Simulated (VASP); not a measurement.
A run of VASP 6.6.1:

INCAR

```
SYSTEM = TaN
PREC     = Accurate       ! precision mode
ENCUT    = 600            ! plane-wave cutoff, eV
EDIFF    = 1E-6           ! SCF threshold, eV
ISMEAR   = 0              ! smearing method
SIGMA    = 0.1            ! smearing width, eV
LREAL    = .False.        ! projectors in reciprocal space
LASPH    = .True.         ! aspherical terms in the spheres
NELM     = 120            ! most SCF steps
ALGO     = Normal         ! electronic algorithm
ISIF     = 2              ! what is computed and relaxed
LWAVE    = .False.        ! write WAVECAR
LCHARG   = .False.        ! write CHGCAR
GGA      = PE             ! functional
IVDW     = 12             ! dispersion correction
NBANDS   = 15             ! bands
GGA_COMPAT= .False.
```

File KPOINTS:

```
regular mesh
0
Gamma
  8 8 8
  0 0 0
```

Contents of POSCAR:

```
TaN
1.0
    0.0000000000      2.1929062895      2.1929062895
    2.1929062895      0.0000000000      2.1929062895
    2.1929062895      2.1929062895      0.0000000000
Ta N
1 1
Direct
    0.5000000000      0.5000000000      0.5000000000
    0.0000000000      0.0000000000      0.0000000000
```

Potentials or basis: VASP PAW PBE potentials, release 64 (Ta_pv, N).

Run with:

```console
$ cat potpaw_PBE.64/Ta_pv/POTCAR potpaw_PBE.64/N/POTCAR > POTCAR
$ mpirun -np 1 vasp_std > vasp.out
```

Hardware: 1 thread of Intel(R) Xeon(R) Processor (Emerald Rapids), on a shared host.

Question: Estimate the wall time of this run.

Answer: Run time: 20 s on 1 thread of Intel(R) Xeon(R) Processor (Emerald Rapids) (shared host), peak memory 0.17 GiB. Counts: scf iterations 12, k points 29.
